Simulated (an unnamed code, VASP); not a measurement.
**CsCl in VASP and in the unnamed code**

The input INCAR:

```
SYSTEM = CsCl
ALGO = Normal ; EDIFF = 1E-6
ENCUT = 500 ; GGA = PE
GGA_COMPAT = .False. ; ISIF = 2
ISMEAR = 0 ; LASPH = .True.
LCHARG = .True. ; LELF = .True.
LREAL = .False. ; LVHAR = .True.
LWAVE = .False. ; NBANDS = 15
NELM = 120 ; PREC = Accurate
SIGMA = 0.05
```

File KPOINTS:

```
k-points
0
Gamma
  6 6 6
  0 0 0
```

The input POSCAR:

```
CsCl
1.0
    3.9168500000      0.0000000000      0.0000000000
    0.0000000000      3.9168500000      0.0000000000
    0.0000000000      0.0000000000      4.1230000000
Cs Cl
1 1
Direct
    0.0000000000      0.0000000000      0.0000000000
    0.5000000000      0.5000000000      0.5000000000
```

Input for the unnamed code:

```yaml
crystal:
  lattice:
    - [3.91685, 0.0, 0.0]
    - [0.0, 3.91685, 0.0]
    - [0.0, 0.0, 4.123]
  atoms:
    - { symbol: Cs, position: [0.0, 0.0, 0.0] }
    - { symbol: Cl, position: [0.5, 0.5, 0.5] }
basis:
  ecutwfc: 420
kpoints:
  mp_grid: { grid: [6, 6, 6] }
hamiltonian:
  xc: pbe
scf:
  occupations: { method: gaussian, width: 0.05 }
output:
  forces: true
  stress: true
  eigenvalues: true
```

Change from the starting cell: strain -0.050 along x and y, +0.000 along z, atoms carried along.

Alike in both runs: task single point; functional PBE; k mesh 6 × 6 × 6; occupations gaussian, width 0.05 eV; no spin polarisation.

|  | VASP | unnamed code |
| --- | --- | --- |
| version | VASP 6.6.1 | unnamed code |
| potentials or method | VASP PAW PBE potentials, release 64 (Cs_sv, Cl), cutoff 500 eV | scalar-relativistic, plane waves, PAW |
| valence electrons in the cell | 16 | 16 |

|  | VASP | unnamed code | unnamed code less VASP |
| --- | --- | --- | --- |
| gap on the k mesh at the Fermi level (eV) | 5.12 | 5.14 | +0.012 |
| least direct gap on the mesh (eV) | 5.12 | 5.14 | +0.012 |
| pressure (GPa) | 3.6 | 3.5 | -0.06 |
| traceless stress, the component that is largest in VASP (GPa) | -1.04 | -1.04 | +0.003 |

Neither program's run includes spin-orbit coupling.

Run times:

- unnamed code: 2.5 s of wall time on 1 thread of an Arm Neoverse V1, started by `dft run input.yaml --threads 1 --pin off --max-ram 2560MiB --backend cpu --events-out ev --progress --plain --runs-dir out`.

Each run was timed once on a host shared with other jobs, which can slow it. A run may also have computed things that aren't shown. The unnamed code was a development build. These times show the scale of the cost.
